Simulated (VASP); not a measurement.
Set up this calculation in VASP 6.6.1, as the native input.

```yaml
Task: relaxation of cell and atoms
Functional: PBE
Potentials_or_basis: VASP PAW PBE potentials, release 64 (Al, In_d, N)
Cutoff: 600 eV
k_mesh: 6 × 6 × 6
Occupations: gaussian, width 0.02 eV
Spin: no spin polarisation
Dipole_correction: no
Further_INCAR_settings: ALGO = Normal; EDIFF = 1e-07; IBRION = 2; EDIFFG = -0.01; NSW = 100; ISIF = 3
```

The structure of Al3InN4 lies in POSCAR:

```
Al3InN4
1.0
    4.2847658264      0.0000000000      0.0000000000
    0.0000000000      4.2847658264      0.0000000000
    0.0000000000      0.0000000000      4.2847658264
Al In N
3 1 4
Direct
    0.0000000000      0.5000000000      0.0000000000
    0.5000000000      0.0000000000      0.0000000000
    0.0000000000      0.0000000000      0.5000000000
    0.5000000000      0.5000000000      0.5000000000
    0.0000000000      0.0000000000      0.0000000000
    0.5000000000      0.0000000000      0.5000000000
    0.0000000000      0.5000000000      0.5000000000
    0.5000000000      0.5000000000      0.0000000000
```

These files were run (other wordings do the same):

INCAR

```
SYSTEM = Al3InN4
  ALGO = Normal
  EDIFF = 1E-7
  EDIFFG = -0.01
  ENCUT = 600
  GGA = PE
  GGA_COMPAT = .False.
  IBRION = 2
  ISIF = 3
  ISMEAR = 0
  LASPH = .True.
  LCHARG = .False.
  LREAL = .False.
  LWAVE = .False.
  NELM = 120
  NELMIN = 4
  NSW = 100
  PREC = Accurate
  SIGMA = 0.02
```

KPOINTS

```
k-points
0
Gamma
  6 6 6
  0 0 0
```

Potentials or basis: VASP PAW PBE potentials, release 64 (Al, In_d, N).

Run with:

```console
$ cat potpaw_PBE.64/Al/POTCAR potpaw_PBE.64/In_d/POTCAR potpaw_PBE.64/N/POTCAR > POTCAR
$ mpirun -np 1 vasp_std > vasp.out
```

Results of the run:

```
Pressure after relaxing : -0.1 GPa
Band gap on the k mesh  : 1.85 eV (least direct gap 3.07 eV)
```

Caveat: the relaxation stopped at its first step, so nothing moved; spin-orbit coupling is left out, which moves the levels of the heavy elements.

It took 87 s on 1 thread of Intel Xeon 8259CL, with other jobs on the host, peak memory 0.23 GiB.
